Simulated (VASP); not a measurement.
# Ga23N24 (a cell with a defect): electric field gradients with PBE

System: Ga23N24 (a cell with a defect).

```
Ga N
1.0
     6.36000    0.00000    0.00000
    -4.77000    8.26188    0.00000
     0.00000    0.00000   10.33200
Ga N
23 24
Direct
  0.16667 0.22222 0.50000
  0.16667 0.55556 0.00000
  0.16667 0.55556 0.50000
  0.16667 0.88889 0.00000
  0.16667 0.88889 0.50000
  0.66667 0.22222 0.00000
  0.66667 0.22222 0.50000
  0.66667 0.55556 0.00000
  0.66667 0.55556 0.50000
  0.66667 0.88889 0.00000
  0.66667 0.88889 0.50000
  0.33333 0.11111 0.25000
  0.33333 0.11111 0.75000
  0.33333 0.44444 0.25000
  0.33333 0.44444 0.75000
  0.33333 0.77778 0.25000
  0.33333 0.77778 0.75000
  0.83333 0.11111 0.25000
  0.83333 0.11111 0.75000
  0.83333 0.44444 0.25000
  0.83333 0.44444 0.75000
  0.83333 0.77778 0.25000
  0.83333 0.77778 0.75000
  0.16667 0.22222 0.18750
  0.16667 0.22222 0.68750
  0.16667 0.55556 0.18750
  0.16667 0.55556 0.68750
  0.16667 0.88889 0.18750
  0.16667 0.88889 0.68750
  0.66667 0.22222 0.18750
  0.66667 0.22222 0.68750
  0.66667 0.55556 0.18750
  0.66667 0.55556 0.68750
  0.66667 0.88889 0.18750
  0.66667 0.88889 0.68750
  0.33333 0.11111 0.43750
  0.33333 0.11111 0.93750
  0.33333 0.44444 0.43750
  0.33333 0.44444 0.93750
  0.33333 0.77778 0.43750
  0.33333 0.77778 0.93750
  0.83333 0.11111 0.43750
  0.83333 0.11111 0.93750
  0.83333 0.44444 0.43750
  0.83333 0.44444 0.93750
  0.83333 0.77778 0.43750
  0.83333 0.77778 0.93750
```

This cell differs from its parent crystal: atoms taken out.

```yaml
Program: VASP 6.6.1
Task: electric field gradients
Functional: PBE
Potentials_or_basis: VASP PAW PBE potentials, release 64 (Ga_d, N)
Cutoff: 520 eV
k_mesh: 4 × 3 × 2
Occupations: fermi-dirac, width 0.01 eV
Spin: no spin polarisation
Dipole_correction: no
Charge: -3
Further_INCAR_settings: LREAL = Auto; ALGO = Normal; EDIFF = 1e-08; NBANDS = 238; NELECT = 422.0
```

```yaml
Largest_force: 2.372 eV/Å
Largest_electric_field_gradient_by_atom: Ga -16.0, -28.9, -9.3, -31.3, -10.3, +34.6, -11.9, -30.3, -9.1, -33.1, -31.7, -41.1, -33.6, -40.5, +10.1, -13.1, -31.8, -40.9, -9.6, -14.3, +8.8, -12.5 (each value once); N -35.8, +1.6, +4.4, -4.6, +5.2, -5.6, +9.9, +5.5, +4.2, -4.7, +5.1, -5.4, -8.9, -46.3, -8.1, -43.2, -2.9, -15.9, -46.7, -3.5, +13.5, -2.8, -13.7 (each value once) V/Å²
```

Forces on the atoms (eV/Å):
```
Ga   0.001 -0.052 -0.224
Ga   1.360 -1.056 -1.025
Ga   0.088 -0.093  0.100
Ga  -0.111  2.020 -1.046
Ga   0.022  0.209  0.094
Ga  -0.033 -1.367 -1.212
Ga  -0.001 -0.180  0.176
Ga  -1.368 -1.136 -1.009
Ga  -0.088 -0.092  0.102
Ga   0.114  1.853 -1.026
Ga  -0.022  0.205  0.097
Ga  -1.345  1.056 -1.493
Ga  -0.133  0.255  2.355
Ga  -0.018 -1.823 -1.433
Ga   0.000 -0.384  2.209
Ga  -0.038 -0.042 -0.642
Ga   0.069  0.116  0.668
Ga   1.345  1.074 -1.480
Ga   0.134  0.255  2.323
Ga   0.018 -0.351 -0.646
Ga   0.002 -0.274  0.558
Ga   0.038  0.087 -0.616
Ga  -0.070  0.032  0.543
N    0.000  0.005  1.670
N   -0.004  0.036 -1.051
N   -0.286  0.414  0.736
N   -0.298  0.178 -0.604
N    0.165 -0.511  0.748
N   -0.059 -0.419 -0.613
N    0.002  0.143  0.960
N    0.004  0.431 -0.892
N    0.287  0.468  0.712
N    0.299  0.180 -0.589
N   -0.165 -0.560  0.731
N    0.059 -0.423 -0.606
N    0.338 -0.314  0.672
N    0.669 -0.750 -0.472
N    0.004  0.544  0.663
N    0.029  1.403 -0.392
N   -0.008 -0.033  0.174
N   -0.343 -0.553  0.124
N   -0.339 -0.319  0.668
N   -0.644 -0.833 -0.462
N   -0.004  0.146  0.146
N   -0.013  0.563  0.062
N    0.007 -0.025  0.150
N    0.335 -0.081  0.093
```

Levels at points of the mesh, in eV from the Fermi level:
| k point | band 207 | band 208 | band 209 | band 210 | band 211 | band 212 | band 213 | band 214 | band 215 | band 216 |
| --- | --- | --- | --- | --- | --- | --- | --- | --- | --- | --- |
| (0.00, 0.00, 0.00) | -2.15 | -1.96 | -1.15 | -0.65 | -0.26 | -0.01 | 1.61 | 1.94 | 1.96 | 2.10 |
| (0.50, 0.00, 0.00) | -2.16 | -1.91 | -1.24 | -1.02 | -0.48 | 1.92 | 1.99 | 2.42 | 2.51 | 2.80 |
| (0.00, 0.00, 0.50) | -2.16 | -1.97 | -1.31 | -0.65 | -0.01 | 0.74 | 1.07 | 1.82 | 1.87 | 1.90 |
| (0.50, 0.00, 0.50) | -2.18 | -1.98 | -1.25 | -0.96 | -0.47 | 1.86 | 1.91 | 2.18 | 2.26 | 2.29 |

Electric field gradients, principal values (V/Å²):
| atom | least | middle | greatest (by size) |
| --- | --- | --- | --- |
| 1 Ga | 7.386 | 8.632 | -16.018 |
| 2 Ga | 4.884 | 24.006 | -28.890 |
| 3 Ga | 0.847 | 8.410 | -9.257 |
| 4 Ga | 6.730 | 24.588 | -31.318 |
| 5 Ga | 1.147 | 9.128 | -10.276 |
| 6 Ga | -10.644 | -23.993 | 34.637 |
| 7 Ga | 3.667 | 8.202 | -11.869 |
| 8 Ga | 7.586 | 22.717 | -30.303 |
| 9 Ga | 0.814 | 8.322 | -9.135 |
| 10 Ga | 9.651 | 23.428 | -33.079 |
| 11 Ga | 1.045 | 9.246 | -10.290 |
| 12 Ga | 12.085 | 19.597 | -31.682 |
| 13 Ga | 13.891 | 27.237 | -41.128 |
| 14 Ga | 15.623 | 17.929 | -33.552 |
| 15 Ga | 13.153 | 27.309 | -40.462 |
| 16 Ga | -3.262 | -6.795 | 10.056 |
| 17 Ga | 5.577 | 7.556 | -13.132 |
| 18 Ga | 11.965 | 19.834 | -31.798 |
| 19 Ga | 13.746 | 27.105 | -40.851 |
| 20 Ga | 0.743 | 8.816 | -9.559 |
| 21 Ga | 4.563 | 9.706 | -14.269 |
| 22 Ga | -3.688 | -5.137 | 8.825 |
| 23 Ga | 5.620 | 6.921 | -12.541 |
| 24 N | 15.836 | 19.989 | -35.825 |
| 25 N | -0.394 | -1.193 | 1.587 |
| 26 N | -1.290 | -3.064 | 4.354 |
| 27 N | 1.327 | 3.273 | -4.601 |
| 28 N | -1.371 | -3.849 | 5.221 |
| 29 N | 2.109 | 3.461 | -5.571 |
| 30 N | -3.085 | -6.814 | 9.900 |
| 31 N | -2.635 | -2.886 | 5.521 |
| 32 N | -1.321 | -2.912 | 4.233 |
| 33 N | 1.374 | 3.323 | -4.698 |
| 34 N | -1.730 | -3.367 | 5.097 |
| 35 N | 2.177 | 3.223 | -5.400 |
| 36 N | 2.099 | 6.777 | -8.876 |
| 37 N | 16.994 | 29.344 | -46.338 |
| 38 N | 1.910 | 6.216 | -8.126 |
| 39 N | 15.987 | 27.173 | -43.160 |
| 40 N | 0.803 | 2.067 | -2.870 |
| 41 N | 0.481 | 15.429 | -15.910 |
| 42 N | 2.083 | 6.806 | -8.889 |
| 43 N | 17.968 | 28.756 | -46.724 |
| 44 N | 1.128 | 2.332 | -3.460 |
| 45 N | -5.564 | -7.982 | 13.546 |
| 46 N | 0.937 | 1.862 | -2.800 |
| 47 N | 0.147 | 13.506 | -13.653 |

It took 4.5 min on 1 × NVIDIA H100 80GB with 1 thread of Intel Xeon 8481C, on a shared host, peak memory 2.1 GiB.

Caveat: the cell carries a net charge on a neutralising background, which shifts energy and pressure; the cell differs from its parent crystal (atoms taken out); the cell is charged against a uniform background, so pressure and absolute levels hang on convention; without QUAD_EFG the Cq values of the log hold for a quadrupole moment of 1 mb, not for the nuclei.
